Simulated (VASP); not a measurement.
Here is a VASP 6.6.1 calculation.

File POSCAR:

```
Y2Ge3
1.0
    4.3924264328      0.0000000000      0.0000000000
   -2.1962132164      3.8039528751      0.0000000000
    0.0000000000      0.0000000000      7.1072950000
Y Ge
2 3
Direct
    0.0000000000      0.0000000000      0.2700710000
    0.0000000000      0.0000000000      0.7299290000
    0.6666666667      0.3333333333      0.0000000000
    0.6666666667      0.3333333333      0.5000000000
    0.3333333333      0.6666666667      0.0000000000
```

INCAR.step1

```
SYSTEM = Y2Ge3
PREC     = Accurate       ! precision mode
ENCUT    = 520            ! plane-wave cutoff, eV
ISMEAR   = -1             ! smearing method
SIGMA    = 0.05           ! smearing width, eV
LREAL    = .False.        ! projectors in reciprocal space
LASPH    = .True.         ! aspherical terms in the spheres
NELM     = 150            ! most SCF steps
LMAXMIX  = 4              ! l up to which the mixer works
LDAU     = .True.         ! DFT+U
LDAUTYPE = 2            
LDAUL    = 2 -1           ! shell
LDAUU    = 2 0            ! U, eV
LDAUJ    = 0 0          
NBANDS   = 40             ! bands
GGA      = PE             ! functional
ALGO     = Normal         ! electronic algorithm
EDIFF    = 1E-4           ! SCF threshold, eV
LWAVE    = .True.         ! write WAVECAR
LCHARG   = .False.        ! write CHGCAR
```

The input INCAR.step2:

```
SYSTEM = Y2Ge3
PREC     = Accurate       ! precision mode
ENCUT    = 520            ! plane-wave cutoff, eV
EDIFF    = 1E-6           ! SCF threshold, eV
ISMEAR   = -1             ! smearing method
SIGMA    = 0.05           ! smearing width, eV
LREAL    = .False.        ! projectors in reciprocal space
LASPH    = .True.         ! aspherical terms in the spheres
NELM     = 150            ! most SCF steps
ALGO     = Normal         ! electronic algorithm
ISIF     = 2              ! what is computed and relaxed
LWAVE    = .False.        ! write WAVECAR
LCHARG   = .False.        ! write CHGCAR
LMAXMIX  = 4              ! l up to which the mixer works
LDAU     = .True.         ! DFT+U
LDAUTYPE = 2            
LDAUL    = 2 -1           ! shell
LDAUU    = 2 0            ! U, eV
LDAUJ    = 0 0          
LDAUPRINT= 1            
METAGGA  = R2SCAN         ! meta-GGA
LMIXTAU  = .True.       
NBANDS   = 40             ! bands
ISTART   = 1
```

File KPOINTS:

```
regular mesh
0
Gamma
  7 7 4
  0 0 0
```

Potentials or basis: VASP PAW PBE potentials, release 64 (Y_sv, Ge_d).

Command:

```sh
$ cat potpaw_PBE.64/Y_sv/POTCAR potpaw_PBE.64/Ge_d/POTCAR > POTCAR
$ cp INCAR.step1 INCAR
$ mpirun -np 1 vasp_std > vasp.out
$ cp INCAR.step2 INCAR
$ mpirun -np 1 vasp_std > vasp.out
```

(1) Estimate the band gap on the k mesh.

(2) Estimate the pressure.

Answers

(1) zero (bands 32 and 33 overlap by 1.56 eV).

(2) 1.9 GPa.

Caveat: the PAW data sets were made with another functional, which shifts forces and pressure a little; U without spin polarisation on a metal has little footing; the U is typed as a test and isn't derived for this compound.

Time and hardware: the r2SCAN+U single point behind this (5 atoms in its input) took 4.7 min on one MPI rank of Intel Xeon 6975P-C (Granite Rapids). The host was shared, so the time is rough.
